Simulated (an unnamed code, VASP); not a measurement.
One calculation of GaP2, two programs

```
Ga P
1.0
     4.93462    0.00000    0.00000
     0.00000    6.13784    0.00000
     0.00000    0.00000    3.67134
Ga P
2 4
Direct
  0.50000 0.00000 0.50000
  0.00000 0.50000 0.00000
  0.16638 0.10551 0.00000
  0.83362 0.89449 0.00000
  0.66638 0.39449 0.50000
  0.33362 0.60551 0.50000
```

Alike in both runs: functional PBE; k mesh 4 × 2 × 5; occupations gaussian, width 0.2 eV; no spin polarisation.

The unnamed code relaxed the structure, and its values are those at the end. VASP's run is a single point on that final structure, the one shown.

```csv
,VASP,unnamed code
version,VASP 6.6.1,unnamed code
potentials or method,"VASP PAW PBE potentials, release 64 (Ga_d, P)","scalar-relativistic, plane waves, PAW"
plane-wave cutoff (eV),520,420
valence electrons in the cell,46,46
```

```csv
,VASP,unnamed code,unnamed code less VASP
gap on the k mesh at the Fermi level (eV),none,none,-
pressure (GPa),-0.2,-0.2,+0.07
rms of the force components (eV/Å),0.023,0.012,-0.0113
```

A gap of «none» marks a metal or a gap that the smearing closes. The functional is the same, so the differences come from potentials, cutoffs and numerics.

The k mesh is coarse, so the values compare programs but aren't converged.

Time and hardware:

- unnamed code: 31 s of wall time on 1 thread of an Intel Xeon 6975P-C (Granite Rapids), started by `dft run input.yaml --threads 1 --pin off --max-ram 2560MiB --backend cpu --events-out ev --progress --plain --runs-dir out`.

Each time is that of a single run on a shared host, so it is rough. The unnamed code's time covers its whole relaxation, of 13 steps. The unnamed code was a development build.
